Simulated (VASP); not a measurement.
Crystal: Mg2Si3N.

```
Mg Si N
1.0
     4.24838    0.00000    0.00000
    -2.12419    3.67920    0.00000
     0.00000    0.00000    6.19206
Mg Si N
2 3 1
Cartesian
  0.0000 2.4528 3.0960
  2.1242 1.2264 3.0960
  0.0000 2.4528 0.0000
  2.1242 1.2264 0.0000
  0.0000 0.0000 3.0960
  0.0000 0.0000 0.0000
```

The cell was generated, and may not be a known phase.

- Program: VASP 6.6.1
- Task: relaxation of cell and atoms
- Functional: PBE
- Potentials or basis: VASP PAW PBE potentials, release 64 (Mg, Si, N)
- Cutoff: 600 eV
- k mesh: 4 × 4 × 3
- Occupations: gaussian, width 0.2 eV
- Spin: no spin polarisation

At the start: pressure 9.9 GPa; volume 16.13 Å³/atom.

Q: How do energy, volume and symmetry change on relaxing?

A: Over 6 steps the energy falls by 302.5 meV/atom and the volume is 15.86 Å³/atom (-1.7 %); space group P6/mmm (No. 191, to 0.1 Å) before and after.

Step by step:
```csv
step,energy change (eV),largest force (eV/Å),pressure (GPa),volume (Å³)
1,0.0000,0.0000,9.93,96.79
2,-1.1053,0.0000,-5.91,110.86
3,-1.1075,0.0000,-6.21,111.33
4,-1.6506,0.0000,-5.33,104.48
5,-1.7169,0.0000,-4.09,101.91
6,-1.8151,0.0000,0.47,95.17
```

Final structure:
```yaml
crystal:
  lattice:
    - [4.59715, 0.00000, 0.00000]
    - [-2.29858, 3.98125, 0.00000]
    - [0.00000, 0.00000, 5.20011]
  atoms:
    - { symbol: Mg, position: [0.33333, 0.66667, 0.50000] }
    - { symbol: Mg, position: [0.66667, 0.33333, 0.50000] }
    - { symbol: Si, position: [0.33333, 0.66667, 0.00000] }
    - { symbol: Si, position: [0.66667, 0.33333, 0.00000] }
    - { symbol: Si, position: [0.00000, 0.00000, 0.50000] }
    - { symbol: N, position: [0.00000, 0.00000, 0.00000] }
```

Caveat: the k points lie up to 0.40 Å⁻¹ apart in the final cell, too coarse for converged energies and pressures of a metal; a cell axis changed by over 15 % at a fixed basis, so the end point is rough; an odd number of electrons without spin polarisation forces a metal; a magnetic or distorted state may lie lower.

Run time: the PBE cell relaxation behind this (6 atoms in its input) took 77 s of wall time on one MPI rank of Intel Xeon 8481C. The command was `mpirun -np 1 vasp_std > vasp.out`. The host was shared with other jobs, which can slow a run.
